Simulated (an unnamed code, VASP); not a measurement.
## One calculation of C, two programs

```xyz
2
Lattice="2.5208 0.0000 0.0000 -1.2604 2.1831 0.0000 0.0000 0.0000 8.6203" Properties=species:S:1:pos:R:3 pbc="T T T"
C     0.0000    1.4554   -0.1011
C     1.2604    0.7277    0.1011
```

Alike in both runs: task single point; functional PBEsol; k mesh 18 × 18 × 4; occupations gaussian, width 0.1 eV; no spin polarisation.

|  | VASP | unnamed code |
| --- | --- | --- |
| version | VASP 6.6.1 | unnamed code |
| potentials or method | VASP PAW PBE potentials, release 64 (C) | scalar-relativistic, plane waves, PAW |
| plane-wave cutoff (eV) | 600 | 420 |
| valence electrons in the cell | 8 | 8 |

The unnamed code gave:

| Property | Result |
| --- | --- |
| gap on the k mesh at the Fermi level (eV) | none |
| rms of the force components (eV/Å) | 1.989 |

Problem. What did VASP give for the same quantities?

Solution. gap on the k mesh at the Fermi level (eV): none; rms of the force components (eV/Å): 1.980.

VASP's potentials were made for PBE, not for PBEsol. Atom by atom the forces differ by 0.008 eV/Å (rms over components). A gap of «none» marks a metal or a gap that the smearing closes.

Cost of the runs:

|  | VASP | unnamed code |
| --- | --- | --- |
| wall time | not given | 7.2 s |
| run on | 1 core | 1 thread |
| processor | Intel Xeon 8259CL | not recorded |
| launch command | `mpirun -np 1 vasp_std > vasp.out` | `dft run input.yaml --threads 1 --pin off --max-ram 1331MiB --backend cpu --events-out ev --progress --plain --runs-dir out` |

Each run was timed once on a host shared with other jobs, which can slow it. A run may also have computed things that aren't shown. The unnamed code was a development build.
